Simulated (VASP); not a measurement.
TbHgB4:

```xyz
6
Lattice="2.4459 -4.0511 0.0000 2.4459 4.0511 0.0000 0.0000 0.0000 3.9719" Properties=species:S:1:pos:R:3 pbc="T T T"
Tb    0.0000    0.0000    0.0000
B     2.4459   -1.3942    0.0000
B     2.4459    1.3942    0.0000
B     1.2230   -2.0256    1.9860
B     1.2230    2.0256    1.9860
Hg    2.4459    0.0000    1.9860
```

The cell was generated, and may not be a known phase.

```yaml
Program: VASP 6.6.1
Task: relaxation of cell and atoms
Functional: PBE
Potentials_or_basis: VASP PAW PBE potentials, release 64 (Tb_3, B, Hg), 4f in core
Cutoff: 500 eV
k_mesh: 4 × 4 × 4
Occupations: gaussian, width 0.2 eV
Spin: no spin polarisation
```

At the start: pressure -4.1 GPa; volume 13.12 Å³/atom.

Task: How do energy, volume and symmetry change on relaxing?

Result: Over 29 steps the energy falls by 429.8 meV/atom and the volume is 11.94 Å³/atom (-9.0 %); space group Cmmm (No. 65, to 0.1 Å) before and after.

Step by step:
```csv
step,energy change (eV),largest force (eV/Å),pressure (GPa),volume (Å³)
1,0.0000,1.3546,-4.07,78.71
2,-0.6935,1.7445,-2.42,74.87
3,-1.5154,1.7709,5.67,69.02
4,0.7066,0.7209,61.10,56.93
5,-1.6425,1.6569,9.68,67.26
6,-2.0272,1.2015,5.89,68.48
7,-2.2829,0.7126,3.56,69.81
8,-2.3135,0.2536,4.56,72.12
9,-2.3120,0.0651,5.03,72.80
10,-2.3203,0.1651,4.83,72.46
11,-2.3189,0.1145,4.94,72.63
12,-2.3773,0.0630,-1.58,75.59
13,-2.3781,0.0698,-0.97,75.28
14,-2.3895,0.0319,-0.92,74.96
15,-2.4076,0.3408,-0.61,74.06
16,-2.4176,0.3932,-0.35,73.68
17,-2.4530,0.5887,0.57,72.54
18,-2.4685,0.9423,3.66,70.19
19,-2.4796,0.8058,1.88,71.34
20,-2.4814,0.8505,2.31,71.02
21,-2.4872,0.8496,2.37,70.91
22,-2.4969,0.8338,2.63,70.60
23,-2.5073,0.7845,2.29,70.74
24,-2.5338,0.6384,1.27,71.14
25,-2.5649,0.3541,-0.66,71.96
26,-2.5438,0.1615,-4.09,73.59
27,-2.5701,0.1818,-1.78,72.46
28,-2.5750,0.1318,-1.23,72.16
29,-2.5790,0.0410,-0.17,71.62
```

Final structure:
```
Tb B Hg
1.0
     2.50356   -4.50534    0.00000
     2.50356    4.50534    0.00000
     0.00000    0.00000    3.17473
Tb B Hg
1 4 1
Direct
  0.00000 0.00000 0.00000
  0.72097 0.27903 0.00000
  0.27903 0.72097 0.00000
  0.50000 0.00000 0.50000
  0.00000 0.50000 0.50000
  0.50000 0.50000 0.50000
```

Caveat: the k points lie up to 0.49 Å⁻¹ apart in the final cell, too coarse for converged energies and pressures of a metal; a cell axis changed by over 15 % at a fixed basis, so the end point is rough; an odd number of electrons without spin polarisation forces a metal; a magnetic or distorted state may lie lower; the relaxation stopped at a loose force limit of 0.08 eV/Å, so its end isn't a converged minimum.

Timing: the PBE cell relaxation behind this (6 atoms in its input) took 5.6 min (wall time) on one MPI rank of Intel Xeon Platinum 8559C (Emerald Rapids). The command was `mpirun -np 1 vasp_std > vasp.out`. The host was shared with other jobs, which can slow a run.
